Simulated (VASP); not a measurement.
# Al2W3 (R-3m) in VASP: single point with PBE

Aim: the single point of Al2W3 with PBE.

All numbers are computed with VASP 6.6.1; they aren't measurements. Logs are shortened: lines on timing, memory, paths and dates and some standing lists are left out, and cuts for length are marked.

### 1 The cell of the first run

The structure is trigonal, space group R-3m (No. 166). Conventional cell: a = 4.453 Å, b = 4.453 Å, c = 13.747 Å, α = 90.00°, β = 90.00°, γ = 120.00°. Al (site symmetry 3m) has 10 W at 2.72 to 3.11 Å and 4 Al at 2.82 to 3.12 Å within 3.6 Å. Within 3.5 Å of W (site symmetry 3m) lie 7 W at 2.62 to 3.23 Å and 7 Al at 2.79 to 3.11 Å. Within 3.5 Å of W (site symmetry -3m) lie 8 W at 2.62 to 3.23 Å and 6 Al at 2.72 Å.

### 2 Single point, PBE

INCAR reads:

```
SYSTEM = Al2W3
PREC     = Accurate       ! precision mode
ENCUT    = 500            ! plane-wave cutoff, eV
EDIFF    = 1E-6           ! SCF threshold, eV
ISMEAR   = 0              ! smearing method
SIGMA    = 0.2            ! smearing width, eV
LREAL    = .FALSE.        ! projectors in reciprocal space
LASPH    = .TRUE.         ! aspherical terms in the spheres
NELM     = 120            ! most SCF steps
ALGO     = Normal         ! electronic algorithm
ISIF     = 2              ! what is computed and relaxed
LWAVE    = .FALSE.        ! write WAVECAR
LCHARG   = .FALSE.        ! write CHGCAR
GGA      = PE             ! functional
NBANDS   = 32             ! bands
GGA_COMPAT= .FALSE.
```

KPOINTS reads:

```
Automatic mesh
0
G
  4 4 4
  0 0 0
```

POSCAR reads:

```
Al2W3
1.0
    2.2267338015      1.2856053580      4.5824561709
   -2.2267338015      1.2856053580      4.5824561709
    0.0000000000     -2.5712107211      4.5824561695
Al W
2 3
Direct
    0.6025319728      0.6025319728      0.6025319728
    0.3974680272      0.3974680272      0.3974680272
    0.1907973892      0.1907973892      0.1907973892
    0.8092026108      0.8092026108      0.8092026108
    0.0000000000      0.0000000000      0.0000000000
```

Potentials or basis: VASP PAW PBE potentials, release 64 (Al, W_sv).

Launch:

```console
> cat potpaw_PBE.64/Al/POTCAR potpaw_PBE.64/W_sv/POTCAR > POTCAR
> mpirun -np 1 vasp_std > vasp.out
```

OUTCAR:

```text
SYSTEM = Al2W3
   PREC = Accurate
   ENCUT = 500
   EDIFF = 1E-6
   ISMEAR = 0
   LREAL = .FALSE.
   LASPH = .TRUE.
   NELM = 120
   ISIF = 2
   GGA = PE

 ion  position               nearest neighbor table
   1  0.603  0.603  0.603-   5 2.72   5 2.72   5 2.72   3 2.79   3 2.79   3 2.79   2 2.82   4 2.84
                             4 3.11   4 3.11   4 3.11   2 3.12   2 3.12   2 3.12
   2  0.397  0.397  0.397-   5 2.72   5 2.72   5 2.72   4 2.79   4 2.79   4 2.79   1 2.82   3 2.84
                             3 3.11   3 3.11   3 3.11   1 3.12   1 3.12   1 3.12
   3  0.191  0.191  0.191-   5 2.62   4 2.66   4 2.66   4 2.66   1 2.79   1 2.79   1 2.79   2 2.84
                             2 3.11   2 3.11   2 3.11   5 3.23   5 3.23   5 3.23
   4  0.809  0.809  0.809-   5 2.62   3 2.66   3 2.66   3 2.66   2 2.79   2 2.79   2 2.79   1 2.84
                             1 3.11   1 3.11   1 3.11   5 3.23   5 3.23   5 3.23
   5  0.000  0.000  0.000-   3 2.62   4 2.62   1 2.72   2 2.72   1 2.72   1 2.72   2 2.72   2 2.72
                             4 3.23   3 3.23   4 3.23   3 3.23   4 3.23   3 3.23

  LATTYP: Found a trigonal (rhomboedric) cell.
 ALAT       =     5.2545246329
 COS(alpha) =     0.6408302649

  Lattice vectors:

 A1 = (   2.2267338015,   1.2856053580,   4.5824561709)
 A2 = (  -2.2267338015,   1.2856053580,   4.5824561709)
 A3 = (   0.0000000000,  -2.5712107211,   4.5824561695)

Analysis of symmetry for initial positions (statically):
=====================================================================
 Subroutine PRICEL returns:
 Original cell was already a primitive cell.

 Routine SETGRP: Setting up the symmetry group for a
 trigonal (rhombohedral) supercell.

 Subroutine GETGRP returns: Found 12 space group operations
 (whereof 12 operations were pure point group operations)
 out of a pool of 12 trial point group operations.

The static configuration has the point symmetry D_3d.

Analysis of symmetry for dynamics (positions and initial velocities):
=====================================================================
 Subroutine PRICEL returns:
 Original cell was already a primitive cell.

 Routine SETGRP: Setting up the symmetry group for a
 trigonal (rhombohedral) supercell.

 Subroutine GETGRP returns: Found 12 space group operations
 (whereof 12 operations were pure point group operations)
 out of a pool of 12 trial point group operations.

The dynamic configuration has the point symmetry D_3d.

 Subroutine INISYM returns: Found 12 space group operations
 (whereof 12 operations are pure point group operations),
 and found     1 'primitive' translations

----------------------------------------------------------------------------------------

                                     Primitive cell

  volume of cell :      78.7092

  direct lattice vectors                    reciprocal lattice vectors
     2.226733801  1.285605358  4.582456171     0.224544128  0.129640613  0.072741194
    -2.226733801  1.285605358  4.582456171    -0.224544128  0.129640613  0.072741194
     0.000000000 -2.571210721  4.582456170     0.000000000 -0.259281226  0.072741194

  length of vectors
     5.254524633  5.254524633  5.254524633     0.269291729  0.269291729  0.269291729

  position of ions in fractional coordinates (direct lattice)
     0.602531973  0.602531973  0.602531973
     0.397468027  0.397468027  0.397468027
     0.190797389  0.190797389  0.190797389
     0.809202611  0.809202611  0.809202611
     0.000000000  0.000000000  0.000000000

  ion indices of the primitive-cell ions
   primitive index   ion index
                 1           1
                 2           2
                 3           3
                 4           4
                 5           5

----------------------------------------------------------------------------------------

 KPOINTS: Automatic mesh

Automatic generation of k-mesh.
 Grid dimensions read from file:
 generate k-points for:    4    4    4

 Generating k-lattice:

  Cartesian coordinates                     Fractional coordinates (reciprocal lattice)
     0.056136032  0.032410153  0.018185299     0.250000000  0.000000000  0.000000000
    -0.056136032  0.032410153  0.018185299     0.000000000  0.250000000  0.000000000
     0.000000000 -0.064820306  0.018185298    -0.000000000 -0.000000000  0.250000000

  Length of vectors
     0.067322932  0.067322932  0.067322932

  Shift w.r.t. Gamma in fractional coordinates (k-lattice)
     0.000000000  0.000000000  0.000000000

 Subroutine IBZKPT returns following result:
 ===========================================

 Found     13 irreducible k-points:

 Following reciprocal coordinates:
            Coordinates               Weight
  0.000000  0.000000  0.000000      1.000000
  0.250000  0.000000  0.000000      6.000000
  0.500000  0.000000  0.000000      3.000000
  0.250000  0.250000  0.000000      6.000000
  0.500000  0.250000 -0.000000     12.000000
 -0.250000  0.250000  0.000000      6.000000
  0.500000  0.500000  0.000000      3.000000
  0.250000  0.250000  0.250000      2.000000
  0.500000  0.250000  0.250000      6.000000
 -0.250000  0.250000  0.250000      6.000000
  0.500000  0.500000  0.250000      6.000000
 -0.250000  0.500000  0.250000      6.000000
  0.500000  0.500000  0.500000      1.000000
   k-points           NKPTS =     13   k-points in BZ     NKDIM =     13   number of bands    NBANDS=     32
   number of dos      NEDOS =    301   number of ions     NIONS =      5
   total plane-waves  NPLWV =  64000
   dimension x,y,z NGX =    40 NGY =   40 NGZ =   40
   dimension x,y,z NGXF=    80 NGYF=   80 NGZF=   80
   ions per type =               2   3
   NGX,Y,Z   is equivalent  to a cutoff of  12.66, 12.66, 12.66 a.u.
   NGXF,Y,Z  is equivalent  to a cutoff of  25.31, 25.31, 25.31 a.u.
 SYSTEM =  Al2W3
   PREC   = accura    normal or accurate (medium, high low for compatibility)
   ISTART =      0    job   : 0-new  1-cont  2-samecut
   ICHARG =      2    charge: 1-file 2-atom 10-const
   ISPIN  =      1    spin polarized calculation?
   LNONCOLLINEAR =      F non collinear calculations
   LSORBIT =      F    spin-orbit coupling
   LASPH  =      T    aspherical Exc in radial PAW
   ENCUT  =  500.0 eV  36.75 Ry    6.06 a.u.   9.58  9.58  9.58*2*pi/ulx,y,z
   NELM   =    120;   NELMIN=  2; NELMDL= -5     # of ELM steps
   EDIFF  = 0.1E-05   stopping-criterion for ELM
   LREAL  =      F    real-space projection
   EDIFFG = 0.1E-04   stopping-criterion for IOM
   NSW    =      0    number of steps for IOM
   IBRION =     -1    ionic relax: 0-MD 1-quasi-New 2-CG
   NFREE  =      0    steps in history (QN), initial steepest desc. (CG)
   ISIF   =      2    stress and relaxation
   ISYM   =      2    0-nonsym 1-usesym 2-fastsym
   POTIM  = 0.5000    time-step for ionic-motion
   TEBEG  =    0.0;   TEEND  =   0.0 temperature during run
   PSTRESS=    0.0 pullay stress
   NELECT =      48.0000    total number of electrons
   NUPDOWN=      -1.0000    fix difference up-down
   EMIN   =  10.00;   EMAX   =-10.00  energy-range for DOS
   EFERMI =   0.00;   METHOD = LEGACY
   ISMEAR =     0;   SIGMA  =   0.20  broadening in eV -4-tet -1-fermi 0-gaus
   EFERMI_NEDOS =   21; number of points for ismear=-14 and -15
   IALGO  =     38    algorithm
   IMIX   =      4    mixing-type and parameters
     AMIX     =   0.40;   BMIX     =  1.00
     AMIX_MAG =   1.60;   BMIX_MAG =  1.00
  volume/ion in A,a.u.               =      15.74       106.23
  Fermi-wavevector in a.u.,A,eV,Ry     =   1.388290  2.623487 26.223161  1.927348
  Thomas-Fermi vector in A             =   2.512430
   LORBIT       =      0    0 simple, 1 ext, 2 COOP (PROOUT), +10 PAW based schemes
   GGA     = PE    functional components
   LHFCALC =     F    Hartree Fock is set to
   AEXX    =    0.0000 exact exchange contribution
   IVDW    =     0    specifies the selected vdW correction
   LEPSILON=     F    determine dielectric tensor
   LRPA    =     F    only Hartree local field effects (RPA)
 non-spin polarized calculation
 Gauss-broadening in eV      SIGMA  =   0.20
  energy-cutoff  :      500.00
  volume of cell :       78.71
 maximum number of plane-waves:      2010
 NGX is ok and might be reduce to    40

 number of electron      47.9999999 magnetization

 Free energy of the ion-electron system (eV)
  ---------------------------------------------------
  ext. energy  EPLUGINS =         0.00000000
  ---------------------------------------------------
  free energy    TOTEN  =       -46.25961358 eV

  energy without entropy =      -46.20644042  energy(sigma->0) =      -46.23302700

 E-fermi :   9.9744     XC(G=0): -12.3585

 val. band max:        9.9239584258   @ k =   0.5000   0.5000   0.2500
 cond. band min:       9.9876016739   @ k =   0.0000   0.0000   0.0000
 fundamental gap:      0.0636432481
 Fermi energy:         9.9743726046

 k-point     1 :       0.0000    0.0000    0.0000
  band No.  band energies     occupation
      1     -63.8565      2.00000
      2     -63.7218      2.00000
      3     -63.5385      2.00000
      4     -28.4870      2.00000
      5     -28.3788      2.00000
      6     -28.3788      2.00000
[... 24 lines left out ...]
     31      13.8015      0.00000
     32      15.5360      0.00000

 k-point     2 :       0.2500    0.0000    0.0000
  band No.  band energies     occupation
      1     -63.8397      2.00000
      2     -63.7385      2.00000
      3     -63.5387      2.00000
      4     -28.5203      2.00000
      5     -28.4127      2.00000
      6     -28.2612      2.00000
[... 24 lines left out ...]
     31      14.0806      0.00000
     32      14.8080      0.00000
[... 348 lines left out ...]
     31      13.3616      0.00000
     32      14.1228      0.00000

 k-point    13 :       0.5000    0.5000    0.5000
  band No.  band energies     occupation
      1     -63.8509      2.00000
      2     -63.7261      2.00000
      3     -63.5398      2.00000
      4     -28.3945      2.00000
      5     -28.3945      2.00000
      6     -28.3256      2.00000
[... 24 lines left out ...]
     31      13.7339      0.00000
     32      14.2360      0.00000

------------------------ aborting loop because EDIFF is reached ----------------------------------------

  FORCE on cell =-STRESS in cart. coord.  units (eV):
  Direction    XX          YY          ZZ          XY          YZ          ZX
  --------------------------------------------------------------------------------------
  -------------------------------------------------------------------------------------
  Total       -0.0243389     -0.0243389     -0.0118970      0.0000000     -0.0000000     -0.0000000
  in kB       -0.4954335     -0.4954335     -0.2421708      0.0000000     -0.0000000     -0.0000000
  external PRESSURE =      -0.4110126 kB  Pullay stress =       0.0000000 kB

 VOLUME and BASIS-vectors are now :
 -----------------------------------------------------------------------------
  energy-cutoff  :      500.00
  volume of cell :       78.71
      direct lattice vectors                 reciprocal lattice vectors
     2.226733801  1.285605358  4.582456171     0.224544128  0.129640613  0.072741194
    -2.226733801  1.285605358  4.582456171    -0.224544128  0.129640613  0.072741194
     0.000000000 -2.571210721  4.582456170     0.000000000 -0.259281226  0.072741194

 POSITION                                       TOTAL-FORCE (eV/Angst)
 -----------------------------------------------------------------------------------
      0.00000     -0.00000      8.28323         0.000000     -0.000000      0.003990
      0.00000     -0.00000      5.46414         0.000000      0.000000     -0.003990
      0.00000     -0.00000      2.62296         0.000000     -0.000000      0.050245
      0.00000     -0.00000     11.12441         0.000000      0.000000     -0.050245
      0.00000      0.00000      0.00000         0.000000      0.000000      0.000000
 -----------------------------------------------------------------------------------
    total drift:                                0.000000      0.000000     -0.000000

  FREE ENERGIE OF THE ION-ELECTRON SYSTEM (eV)
  ---------------------------------------------------
  free  energy   TOTEN  =       -46.2596135849 eV

  energy  without entropy=      -46.2064404242  energy(sigma->0) =      -46.23302700
```

It took 44 s on 1 thread of Intel Xeon 8481C, shared host; peak memory 0.24 GiB.

What came out:

```
Free energy            : -46.2596 eV
Pressure               : 0.0 GPa
Largest force          : 0.050 eV/Å
Band gap on the k mesh : zero (bands 24 and 25 overlap by 0.93 eV)
```

Forces in eV/Å, atoms in the order of the input:
```
Al   0.000  0.000  0.004
Al   0.000  0.000 -0.004
W    0.000  0.000  0.050
W    0.000  0.000 -0.050
W    0.000  0.000  0.000
```

Levels at points of the mesh, in eV from the Fermi level:
| k point | band 22 | band 23 | band 24 | band 25 | band 26 | band 27 |
| --- | --- | --- | --- | --- | --- | --- |
| (0.00, 0.00, 0.00) | -1.96 | -0.77 | -0.77 | 0.01 | 1.03 | 1.03 |
| (0.50, 0.00, 0.00) | -1.70 | -1.29 | -0.46 | -0.29 | 1.25 | 1.79 |
| (0.50, 0.50, 0.00) | -1.10 | -0.60 | -0.56 | 0.42 | 0.62 | 1.88 |
| (0.50, 0.50, 0.50) | -1.39 | 0.58 | 0.58 | 1.51 | 1.51 | 2.41 |

Caveat: the k points lie up to 0.42 Å⁻¹ apart, too coarse for converged energies and pressures of a metal; spin-orbit coupling is left out, which moves the levels of the heavy elements.

The gap in the log of VASP goes by the Fermi energy; the results here count the filled bands.